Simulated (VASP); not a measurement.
Nb2PdSe5:

```
Nb Pd Se
1.0
     4.30136    0.00000    0.00000
     0.00000    4.30136    0.00000
     0.00000    0.00000    9.43084
Nb Pd Se
2 1 5
Direct
  0.00000 0.00000 0.00000
  0.50000 0.50000 0.50000
  0.00000 0.00000 0.50000
  0.00000 0.50000 0.26231
  0.50000 0.00000 0.73769
  0.50000 0.00000 0.26231
  0.00000 0.50000 0.73769
  0.50000 0.50000 0.00000
```

The cell was generated, and may not be a known phase.

```yaml
Program: VASP 6.6.1
Task: relaxation of cell and atoms
Functional: PBE
Potentials_or_basis: VASP PAW PBE potentials, release 64 (Nb_sv, Pd, Se)
Cutoff: 600 eV
k_mesh: 3 × 3 × 2
Occupations: gaussian, width 0.15 eV
Spin: no spin polarisation
```

At the start: pressure -13.4 GPa; volume 21.81 Å³/atom.

Question: How do energy, volume and symmetry change on relaxing?

Answer: Over 12 steps the energy falls by 300.2 meV/atom and the volume is 18.52 Å³/atom (-15.1 %); space group P4/mmm (No. 123, to 0.1 Å) before and after.

Step by step:
| step | energy change (eV) | largest force (eV/Å) | pressure (GPa) | volume (Å³) |
| --- | --- | --- | --- | --- |
| 1 | 0.0000 | 0.9760 | -13.40 | 174.49 |
| 2 | -1.5222 | 0.5009 | 13.38 | 132.18 |
| 3 | -1.8574 | 0.7855 | 2.10 | 142.64 |
| 4 | -2.2423 | 0.5016 | 2.31 | 142.47 |
| 5 | -2.3196 | 0.1680 | 3.36 | 142.04 |
| 6 | -2.3288 | 0.3134 | -3.12 | 150.61 |
| 7 | -2.3665 | 0.2434 | -0.24 | 146.46 |
| 8 | -2.3795 | 0.1793 | -0.15 | 146.64 |
| 9 | -2.3991 | 0.0046 | 0.26 | 147.18 |
| 10 | -2.3998 | 0.0420 | 0.37 | 147.29 |
| 11 | -2.3998 | 0.0209 | -0.79 | 148.95 |
| 12 | -2.4016 | 0.0107 | -0.22 | 148.12 |

Final structure:
```cif
data_structure
_symmetry_space_group_name_H-M 'P 1'
_symmetry_Int_Tables_number 1
_cell_length_a 4.2646
_cell_length_b 4.2646
_cell_length_c 8.1444
_cell_angle_alpha 90.000
_cell_angle_beta 90.000
_cell_angle_gamma 90.000
_cell_volume 148.12
loop_
_atom_site_label
_atom_site_type_symbol
_atom_site_fract_x
_atom_site_fract_y
_atom_site_fract_z
_atom_site_occupancy
Nb1 Nb 0.00000 0.00000 0.00000 1
Nb2 Nb 0.50000 0.50000 0.50000 1
Pd1 Pd 0.00000 0.00000 0.50000 1
Se1 Se 0.00000 0.50000 0.28353 1
Se2 Se 0.50000 0.00000 0.71647 1
Se3 Se 0.50000 0.00000 0.28353 1
Se4 Se 0.00000 0.50000 0.71647 1
Se5 Se 0.50000 0.50000 0.00000 1
```

Caveat: the k points lie up to 0.49 Å⁻¹ apart in the final cell, too coarse for converged energies and pressures of a metal; the volume moved by over 15 % at a fixed basis, so the end points are rough.

Time and hardware: the PBE cell relaxation behind this (8 atoms in its input) needed 34 min (wall time) on one MPI rank of Intel Xeon 8259CL. Command: `mpirun -np 1 vasp_std > vasp.out`. The host was shared, so the time is rough.
